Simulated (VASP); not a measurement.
# Hf4Si3O16 (a cell with a defect) in VASP: further runs, part 2 of 2

VASP 6.6.1. Earlier steps stand in the parts before.

## (4) Single point, PBE

Input file INCAR:

```
ALGO = Normal ; EDIFF = 1E-6
ENCUT = 520 ; GGA = PE
GGA_COMPAT = F ; ISIF = 2
ISMEAR = -1 ; LASPH = T
LCHARG = F ; LREAL = F
LWAVE = F ; NBANDS = 91
NELECT = 150.0 ; NELM = 120
PREC = Accurate ; SIGMA = 0.01
```

Input file KPOINTS:

```
Automatic mesh
0
Gamma
  1 1 1
  0.25 0.25 0.25
```

Input file POSCAR:

```
Hf4Si3O16
1.0
    6.6465279248      0.0000000000      0.0000000000
    0.0000000000      6.6465279248      0.0000000000
    0.0000000000      0.0000000000      6.0147349639
Hf Si O
4 3 16
Direct
   -0.0002529489      0.0002529489      0.0000000000
    0.4995515528      0.5004484472      0.5000000000
    0.0000190632      0.4993116990      0.2624259182
    0.5006883010     -0.0000190632      0.7375740818
   -0.0003246736      0.5000222769      0.7617173058
    0.4999777231      0.0003246736      0.2382826942
    0.0003719735     -0.0003719735      0.5000000000
    0.0017556210      0.8185120552      0.3198647418
    0.4938686335      0.3013475278      0.7905640183
    0.1813426854      0.5044425676      0.5811718076
    0.6876910995      0.0008448300      0.0646560137
    0.3129196707      0.0005115821      0.0640836716
    0.8187176829      0.4965403412      0.5809123757
   -0.0004896898      0.1812317014      0.3206955256
    0.5075692916      0.6999753804      0.7914194930
    0.3000246196      0.4924307084      0.2085805070
    0.8187682986      0.0004896898      0.6793044744
   -0.0005115821      0.6870803293      0.9359163284
    0.5034596588      0.1812823171      0.4190876243
   -0.0008448300      0.3123089005      0.9353439863
    0.4955574324      0.8186573146      0.4188281924
    0.1814879448     -0.0017556210      0.6801352582
    0.6986524722      0.5061313665      0.2094359817
```

Potentials or basis: VASP PAW PBE potentials, release 64 (Hf_pv, Si, O).

Launch:

```bash
$ cat potpaw_PBE.64/Hf_pv/POTCAR potpaw_PBE.64/Si/POTCAR potpaw_PBE.64/O/POTCAR > POTCAR
$ mpirun -np 1 vasp_std > vasp.out
```

OUTCAR:

```text
EDIFF = 1E-6
   ENCUT = 520
   GGA = PE
   ISIF = 2
   ISMEAR = -1
   LASPH = T
   LREAL = F
   NELECT = 150.0
   NELM = 120
   PREC = Accurate

 ion  position               nearest neighbor table
   1  1.000  0.000  0.000-  11 2.11  20 2.11  18 2.12  12 2.12   8 2.27  22 2.27  17 2.27  14 2.27
                             7 3.01   7 3.01   3 3.67   4 3.67   4 3.68   3 3.68
   2  0.500  0.500  0.500-  10 2.17  21 2.17  19 2.18  13 2.18   9 2.19  23 2.19  16 2.20  15 2.20
                             3 3.61   4 3.61   3 3.62   4 3.62
   3  0.000  0.499  0.262-  16 2.02  23 2.03  14 2.14   8 2.15  13 2.26  10 2.26  18 2.33  20 2.33
                             5 3.00   5 3.01   2 3.61   2 3.62   1 3.67   1 3.68
   4  0.501  1.000  0.738-  15 2.02   9 2.03  17 2.14  22 2.15  19 2.26  21 2.26  12 2.33  11 2.33
                             6 3.00   6 3.01   2 3.61   2 3.62   1 3.67   1 3.68
   5  1.000  0.500  0.762-  13 1.62  10 1.62  18 1.63  20 1.63   3 3.00   3 3.01
   6  0.500  0.000  0.238-  19 1.62  21 1.62  12 1.63  11 1.63   4 3.00   4 3.01
   7  0.000  1.000  0.500-  14 1.62  17 1.62   8 1.62  22 1.62   1 3.01   1 3.01
   8  0.002  0.819  0.320-   7 1.62   3 2.15   1 2.27
   9  0.494  0.301  0.791-   4 2.03   2 2.19
  10  0.181  0.504  0.581-   5 1.62   2 2.17   3 2.26
[... 230 lines left out ...]
      4     -26.8618      2.00000
      5     -26.8607      2.00000
      6     -26.8368      2.00000
[... 259 lines left out ...]
     86       9.2753      0.00000
     87       9.3895      0.00000
 [bands above 87 left out]

------------------------ aborting loop because EDIFF is reached ----------------------------------------

  FORCE on cell =-STRESS in cart. coord.  units (eV):
  Direction    XX          YY          ZZ          XY          YZ          ZX
  --------------------------------------------------------------------------------------
  -------------------------------------------------------------------------------------
  Total       19.0325237     19.0325237     19.7125711      0.1443045      0.0026547      0.0026546
  in kB      114.7627109    114.7627109    118.8632750      0.8701306      0.0160076      0.0160065
  external PRESSURE =     116.1295656 kB  Pullay stress =       0.0000000 kB

 VOLUME and BASIS-vectors are now :
 -----------------------------------------------------------------------------
  energy-cutoff  :      520.00
  volume of cell :      265.71
      direct lattice vectors                 reciprocal lattice vectors
     6.646527925  0.000000000  0.000000000     0.150454495  0.000000000  0.000000000
     0.000000000  6.646527925  0.000000000     0.000000000  0.150454495  0.000000000
     0.000000000  0.000000000  6.014734964     0.000000000  0.000000000  0.166258365

 POSITION                                       TOTAL-FORCE (eV/Angst)
 -----------------------------------------------------------------------------------
      6.64485      0.00168      0.00000         0.070301     -0.070301      0.000000
      3.32028      3.32624      3.00737         0.033817     -0.033817      0.000000
      0.00013      3.31869      1.57842        -0.032344      0.074174      0.049690
      3.32784      6.64640      4.43631        -0.074174      0.032344     -0.049690
      6.64437      3.32341      4.58153         0.033109      0.015900      0.051321
      3.32312      0.00216      1.43321        -0.015900     -0.033109     -0.051321
[... 15 lines left out ...]
      1.20626      6.63486      4.09083         0.131440      0.042988      0.112703
      4.64361      3.36402      1.25970         0.046721     -0.086627      0.080386
 -----------------------------------------------------------------------------------
    total drift:                               -0.000503      0.000503      0.000000

  FREE ENERGIE OF THE ION-ELECTRON SYSTEM (eV)
  ---------------------------------------------------
  free  energy   TOTEN  =      -191.4286549606 eV

  energy  without entropy=     -191.4286242518  energy(sigma->0) =     -191.42863961
```

OSZICAR:

```text
N       E                     dE             d eps       ncg     rms          rms(c)
DAV:   1     0.102270421265E+04    0.10227E+04   -0.84042E+04   546   0.161E+03
DAV:   2    -0.154749180117E+03   -0.11775E+04   -0.11524E+04   675   0.403E+02
DAV:   3    -0.222776210677E+03   -0.68027E+02   -0.67563E+02   620   0.949E+01
[... 12 lines left out ...]
DAV:  16    -0.191428737456E+03    0.12151E-04   -0.71055E-05   628   0.343E-02    0.162E-01
DAV:  17    -0.191428702177E+03    0.35279E-04   -0.52151E-04   652   0.481E-02    0.105E-01
DAV:  18    -0.191428668147E+03    0.34030E-04   -0.74694E-05   660   0.201E-02    0.675E-02
DAV:  19    -0.191428655877E+03    0.12269E-04   -0.71176E-05   596   0.234E-02    0.172E-02
DAV:  20    -0.191428654961E+03    0.91668E-06   -0.40923E-06   428   0.602E-03
   1 F= -.19142865E+03 E0= -.19142864E+03  d E =-.307088E-04
```

stdout:

```text
POSCAR found type information on POSCAR HfSiO
 POSCAR found :  3 types and      23 ions
 scaLAPACK will be used
 -----------------------------------------------------------------------------
|                                                                             |
|                                                                             |
|     You have a (more or less) 'large supercell' and for larger cells it     |
|     might be more efficient to use real-space projection operators.         |
|     Therefore, try LREAL= Auto in the INCAR file.                           |
|     Mind: For very accurate calculation, you might also keep the            |
|     reciprocal projection scheme (i.e. LREAL=.FALSE.).                      |
|                                                                             |
 -----------------------------------------------------------------------------

 LDA part: xc-table for (Slater+PW92), standard interpolation
 POSCAR, INCAR and KPOINTS ok, starting setup
 FFT: planning ... GRIDC
 FFT: planning ... GRID_SOFT
 FFT: planning ... GRID
 WAVECAR not read
 entering main loop
 the old and the new charge density differ
 old charge density:   148.00000 new  149.99999
    0.104E+02
```

Run time: 2.6 min. Hardware: 1 thread of Intel Xeon 8481C, shared host; peak memory 0.36 GiB.

Results:

* Free energy: -191.4287 eV
* Largest force: 0.239 eV/Å

Forces on the atoms (eV/Å):
```
Hf   0.070 -0.070  0.000
Hf   0.034 -0.034  0.000
Hf  -0.032  0.074  0.050
Hf  -0.074  0.032 -0.050
Si   0.033  0.016  0.051
Si  -0.016 -0.033 -0.051
Si   0.041 -0.041  0.000
O   -0.043 -0.131 -0.113
O    0.087 -0.047 -0.080
O    0.110 -0.037 -0.104
O    0.142 -0.011 -0.095
O   -0.172 -0.007 -0.106
O   -0.173  0.010 -0.165
O    0.008  0.149 -0.142
O   -0.104 -0.014 -0.100
O    0.014  0.104  0.100
O   -0.149 -0.008  0.142
O    0.007  0.172  0.106
O   -0.010  0.173  0.165
O    0.011 -0.142  0.095
O    0.037 -0.110  0.104
O    0.131  0.043  0.113
O    0.047 -0.087  0.080
```

Levels at points of the mesh, in eV from the Fermi level:
| k point | band 73 | band 74 | band 75 | band 76 | band 77 | band 78 |
| --- | --- | --- | --- | --- | --- | --- |
| (0.25, 0.25, 0.25) | -0.32 | -0.15 | -0.12 | 0.11 | 4.64 | 5.11 |

Caveat: the cell carries a net charge on a neutralising background, which shifts energy and pressure; the cell is charged against a uniform background, so pressure and absolute levels hang on convention; spin-orbit coupling is left out, which moves the levels of the heavy elements.
